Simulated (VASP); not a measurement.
# ZnSe in VASP: single point with PBE+D3(BJ)

Aim: the single point of ZnSe with PBE+D3(BJ).

Everything below comes from runs of VASP 6.6.1. Logs are shortened: lines on timing, memory, paths and dates and some standing lists are left out, and cuts for length are marked.

## (1) The cell of the first run

The cell holds a slab with vacuum, 2 atoms: a = 4.268 Å, b = 4.117 Å, c = 28.000 Å, α = 90.00°, β = 90.00°, γ = 121.22°.

## (2) Single point, PBE+D3(BJ) (strain along x +0.050, then relaxed in part)

Contents of INCAR:

```
  ALGO = Normal
  DIPOL = 0.5 0.5 0.500
  EDIFF = 1E-6
  ENCUT = 400
  GGA = PE
  GGA_COMPAT = F
  IDIPOL = 3
  ISIF = 2
  ISMEAR = 0
  IVDW = 12
  LASPH = T
  LCHARG = F
  LDIPOL = T
  LREAL = F
  LWAVE = F
  NBANDS = 16
  NELM = 120
  NELMDL = -8
  PREC = Accurate
  SIGMA = 0.02
```

Contents of KPOINTS:

```
k-points
0
Gamma
  12 12 1
```

Contents of POSCAR:

```
ZnSe
1.0
    4.2683018127      0.0000000000      0.0000000000
   -2.1341509064      3.5204360007      0.0000000000
    0.0000000000      0.0000000000     28.0000000000
Zn Se
1 1
Direct
    0.3303335190      0.6606670380      0.5001307119
    0.6696664810      0.3393329620      0.4998692881
```

Potentials or basis: VASP PAW PBE potentials, release 64 (Zn, Se).

Launch:

```sh
$ cat potpaw_PBE.64/Zn/POTCAR potpaw_PBE.64/Se/POTCAR > POTCAR
$ mpirun -np 1 vasp_std > vasp.out
```

OUTCAR:

```text
EDIFF = 1E-6
   ENCUT = 400
   GGA = PE
   ISIF = 2
   ISMEAR = 0
   IVDW = 12
   LASPH = T
   LREAL = F
   NELM = 120
   NELMDL = -8
   PREC = Accurate
 IVDW          = 12

 ion  position               nearest neighbor table
   1  0.330  0.661  0.500-   2 2.39   2 2.42   2 2.42
   2  0.670  0.339  0.500-   1 2.39   1 2.42   1 2.42

  Warning from LATTYP: Monoclinic adjustment (A1->A3, A2->A1, A3->A2)!
  LATTYP: Found a base centered orthorhombic cell.
 ALAT       =     4.2683018127
 B/A-ratio  =     1.6495721976
 C/A-ratio  =     6.5599859684

  Lattice vectors:

 A1 = (   2.1341509064,  -3.5204360007,   0.0000000000)
 A2 = (   2.1341509063,   3.5204360007,   0.0000000000)
 A3 = (   0.0000000000,   0.0000000000,  28.0000000000)

Analysis of symmetry for initial positions (statically):
=====================================================================
 Subroutine PRICEL returns:
 Original cell was already a primitive cell.

 Routine SETGRP: Setting up the symmetry group for a
 base centered orthorhombic supercell.

 Subroutine GETGRP returns: Found  2 space group operations
 (whereof  2 operations were pure point group operations)
 out of a pool of  8 trial point group operations.

The static configuration has the point symmetry C_1h.

Analysis of symmetry for dynamics (positions and initial velocities):
=====================================================================
 Subroutine PRICEL returns:
 Original cell was already a primitive cell.

 Routine SETGRP: Setting up the symmetry group for a
 base centered orthorhombic supercell.

 Subroutine GETGRP returns: Found  2 space group operations
 (whereof  2 operations were pure point group operations)
 out of a pool of  8 trial point group operations.

The dynamic configuration has the point symmetry C_1h.

 Subroutine INISYM returns: Found  2 space group operations
 (whereof  2 operations are pure point group operations),
 and found     1 'primitive' translations

----------------------------------------------------------------------------------------

                                     Primitive cell

  volume of cell :     420.7359

  direct lattice vectors                    reciprocal lattice vectors
     4.268301813  0.000000000  0.000000000     0.234285213  0.142027862  0.000000000
    -2.134150906  3.520436001  0.000000000     0.000000000  0.284055725  0.000000000
     0.000000000  0.000000000 28.000000000     0.000000000  0.000000000  0.035714286

  length of vectors
     4.268301813  4.116803338 28.000000000     0.273973493  0.284055725  0.035714286

  position of ions in fractional coordinates (direct lattice)
     0.330333519  0.660667038  0.500130712
     0.669666481  0.339332962  0.499869288

  ion indices of the primitive-cell ions
   primitive index   ion index
                 1           1
                 2           2

----------------------------------------------------------------------------------------

 KPOINTS: k-points

Automatic generation of k-mesh.
 Grid dimensions read from file:
 generate k-points for:   12   12    1

 Generating k-lattice:

  Cartesian coordinates                     Fractional coordinates (reciprocal lattice)
     0.019523768  0.011835655  0.000000000     0.083333333  0.000000000  0.000000000
     0.000000000  0.023671310  0.000000000     0.000000000  0.083333333  0.000000000
     0.000000000  0.000000000  0.035714286     0.000000000  0.000000000  1.000000000

  Length of vectors
     0.022831124  0.023671310  0.035714286

  Shift w.r.t. Gamma in fractional coordinates (k-lattice)
     0.000000000  0.000000000  0.000000000

 Subroutine IBZKPT returns following result:
 ===========================================

 Found     43 irreducible k-points:

 Following reciprocal coordinates:
            Coordinates               Weight
  0.000000  0.000000  0.000000      1.000000
  0.083333  0.000000  0.000000      4.000000
  0.166667  0.000000  0.000000      4.000000
  0.250000  0.000000  0.000000      4.000000
  0.333333 -0.000000  0.000000      4.000000
  0.416667  0.000000  0.000000      4.000000
[... 16 lines left out ...]
  0.333333  0.166667  0.000000      4.000000
  0.416667  0.166667  0.000000      4.000000
 [... further k-points ...]
   k-points           NKPTS =     43   k-points in BZ     NKDIM =     43   number of bands    NBANDS=     16
   number of dos      NEDOS =    301   number of ions     NIONS =      2
   total plane-waves  NPLWV = 150528
   dimension x,y,z NGX =    28 NGY =   28 NGZ =  192
   dimension x,y,z NGXF=    56 NGYF=   56 NGZF=  384
   ions per type =               1   1
   NGX,Y,Z   is equivalent  to a cutoff of  10.91, 11.31, 11.40 a.u.
   NGXF,Y,Z  is equivalent  to a cutoff of  21.81, 22.61, 22.80 a.u.
 SYSTEM =  unknown system
   PREC   = accura    normal or accurate (medium, high low for compatibility)
   ISTART =      0    job   : 0-new  1-cont  2-samecut
   ICHARG =      2    charge: 1-file 2-atom 10-const
   ISPIN  =      1    spin polarized calculation?
   LNONCOLLINEAR =      F non collinear calculations
   LSORBIT =      F    spin-orbit coupling
   LASPH  =      T    aspherical Exc in radial PAW
   ENCUT  =  400.0 eV  29.40 Ry    5.42 a.u.   6.96  6.71 45.66*2*pi/ulx,y,z
   NELM   =    120;   NELMIN=  2; NELMDL= -8     # of ELM steps
   EDIFF  = 0.1E-05   stopping-criterion for ELM
   LREAL  =      F    real-space projection
   EDIFFG = 0.1E-04   stopping-criterion for IOM
   NSW    =      0    number of steps for IOM
   IBRION =     -1    ionic relax: 0-MD 1-quasi-New 2-CG
   NFREE  =      0    steps in history (QN), initial steepest desc. (CG)
   ISIF   =      2    stress and relaxation
   ISYM   =      2    0-nonsym 1-usesym 2-fastsym
   POTIM  = 0.5000    time-step for ionic-motion
   TEBEG  =    0.0;   TEEND  =   0.0 temperature during run
   PSTRESS=    0.0 pullay stress
   NELECT =      18.0000    total number of electrons
   NUPDOWN=      -1.0000    fix difference up-down
   EMIN   =  10.00;   EMAX   =-10.00  energy-range for DOS
   EFERMI =   0.00;   METHOD = LEGACY
   ISMEAR =     0;   SIGMA  =   0.02  broadening in eV -4-tet -1-fermi 0-gaus
   EFERMI_NEDOS =   21; number of points for ismear=-14 and -15
   IALGO  =     38    algorithm
   IMIX   =      4    mixing-type and parameters
     AMIX     =   0.40;   BMIX     =  1.00
     AMIX_MAG =   1.60;   BMIX_MAG =  1.00
  volume/ion in A,a.u.               =     210.37      1419.63
  Fermi-wavevector in a.u.,A,eV,Ry     =   0.572571  1.082002  4.460496  0.327837
  Thomas-Fermi vector in A             =   1.613498
   LORBIT       =      0    0 simple, 1 ext, 2 COOP (PROOUT), +10 PAW based schemes
   GGA     = PE    functional components
   LHFCALC =     F    Hartree Fock is set to
   AEXX    =    0.0000 exact exchange contribution
   IVDW    =    12    specifies the selected vdW correction
   LEPSILON=     F    determine dielectric tensor
   LRPA    =     F    only Hartree local field effects (RPA)
 non-spin polarized calculation
 Gauss-broadening in eV      SIGMA  =   0.02
  energy-cutoff  :      400.00
  volume of cell :      420.74
 maximum number of plane-waves:      7685
   NGX = 13   NGY = 13   NGZ = 91

 dipolmoment           0.000000      0.000000      0.000000 electrons x Angstroem

 number of electron      18.0000033 magnetization

 dipolmoment           0.000000      0.000000     -0.001265 electrons x Angstroem

 Free energy of the ion-electron system (eV)
  ---------------------------------------------------
  ext. energy  EPLUGINS =         0.00000000
  ---------------------------------------------------
  free energy    TOTEN  =        -5.51693869 eV

  energy without entropy =       -5.51693869  energy(sigma->0) =       -5.51693869

 E-fermi :  -5.0932     XC(G=0):  -1.4824

 val. band max:       -5.1800344781   @ k =   0.3333   0.3333   0.0000
 cond. band min:      -3.7836219766   @ k =   0.0000   0.0000   0.0000
 fundamental gap:      1.3964125015
 Fermi energy:        -5.0931981702

 k-point     1 :       0.0000    0.0000    0.0000
  band No.  band energies     occupation
      1     -17.2341      2.00000
      2     -11.4793      2.00000
      3     -11.4792      2.00000
      4     -11.1024      2.00000
      5     -11.1009      2.00000
      6     -11.0243      2.00000
[... 8 lines left out ...]
     15       1.1647      0.00000
     16       1.3992      0.00000

 k-point     2 :       0.0833    0.0000    0.0000
  band No.  band energies     occupation
      1     -17.2038      2.00000
      2     -11.4820      2.00000
      3     -11.4623      2.00000
      4     -11.1075      2.00000
      5     -11.1022      2.00000
      6     -11.0220      2.00000
[... 8 lines left out ...]
     15       1.1120      0.00000
     16       1.5349      0.00000

 k-point     3 :       0.1667    0.0000    0.0000
  band No.  band energies     occupation
      1     -17.1188      2.00000
      2     -11.4759      2.00000
      3     -11.4249      2.00000
      4     -11.1232      2.00000
      5     -11.1037      2.00000
      6     -11.0160      2.00000
[... 8 lines left out ...]
     15       1.2524      0.00000
     16       1.7919      0.00000

 k-point     4 :       0.2500    0.0000    0.0000
  band No.  band energies     occupation
      1     -16.9968      2.00000
      2     -11.4548      2.00000
      3     -11.3724      2.00000
      4     -11.1439      2.00000
      5     -11.1057      2.00000
      6     -11.0073      2.00000
[... 8 lines left out ...]
     15       1.5953      0.00000
     16       2.0813      0.00000
[... 324 lines left out ...]
 k-point    22 :       0.2500    0.1667    0.0000
  band No.  band energies     occupation
      1     -16.8066      2.00000
      2     -11.4165      2.00000
      3     -11.2636      2.00000
      4     -11.1678      2.00000
      5     -11.1125      2.00000
      6     -10.9684      2.00000
[... 8 lines left out ...]
     15       2.3513      0.00000
     16       2.7424      0.00000

 k-point    23 :       0.3333    0.1667    0.0000
  band No.  band energies     occupation
      1     -16.7222      2.00000
      2     -11.3753      2.00000
      3     -11.2281      2.00000
      4     -11.1777      2.00000
      5     -11.1156      2.00000
      6     -10.9406      2.00000
[... 8 lines left out ...]
     15       3.0628      0.00000
     16       3.1555      0.00000

 k-point    24 :       0.4167    0.1667    0.0000
  band No.  band energies     occupation
      1     -16.6943      2.00000
      2     -11.3477      2.00000
      3     -11.2273      2.00000
      4     -11.1805      2.00000
      5     -11.1172      2.00000
      6     -10.9325      2.00000
[... 8 lines left out ...]
     15       3.6739      0.00000
     16       3.7190      0.00000

 [... further k-points ...]

------------------------ aborting loop because EDIFF is reached ----------------------------------------

 vacuum level on the upper side and lower side of the slab       (xc-potential included)        -0.014         0.001

 Edisp (eV)   -0.25615

 E8    (eV) :    -0.1144

  FORCE on cell =-STRESS in cart. coord.  units (eV):
  Direction    XX          YY          ZZ          XY          YZ          ZX
  --------------------------------------------------------------------------------------
  -------------------------------------------------------------------------------------
  Total      -1.91293    -0.79540    -0.07063     0.00000    -0.00001     0.00000
  in kB      -7.28451    -3.02893    -0.26894     0.00000    -0.00002     0.00000
  external pressure =       -3.53 kB  Pullay stress =        0.00 kB

 VOLUME and BASIS-vectors are now :
 -----------------------------------------------------------------------------
  energy-cutoff  :      400.00
  volume of cell :      420.74
      direct lattice vectors                 reciprocal lattice vectors
     4.268301813  0.000000000  0.000000000     0.234285213  0.142027862  0.000000000
    -2.134150906  3.520436001  0.000000000     0.000000000  0.284055725  0.000000000
     0.000000000  0.000000000 28.000000000     0.000000000  0.000000000  0.035714286

 POSITION                                       TOTAL-FORCE (eV/Angst)
 -----------------------------------------------------------------------------------
     -0.00000      2.32584     14.00366         0.000000     -0.000171     -0.001032
      2.13415      1.19460     13.99634        -0.000000      0.000171      0.001032
 -----------------------------------------------------------------------------------
    total drift:                               -0.000005      0.000006     -0.000840

  FREE ENERGIE OF THE ION-ELECTRON SYSTEM (eV)
  ---------------------------------------------------
  free  energy   TOTEN  =        -5.7730907102 eV

  energy  without entropy=       -5.7730907102  energy(sigma->0) =       -5.77309071

 vacuum level on the upper side and lower side of the slab         0.755         0.770
```

It took 4.3 min on 1 thread of Intel Xeon 8481C, shared host; peak memory 0.52 GiB.

Results:

```
Free energy                : -5.7731 eV
Band gap on the k mesh     : 1.40 eV (least direct gap 1.42 eV)
Dispersion energy per atom : -0.128 eV
```

Caveat: the cell differs from its parent crystal (strain along x +0.050, then relaxed in part).
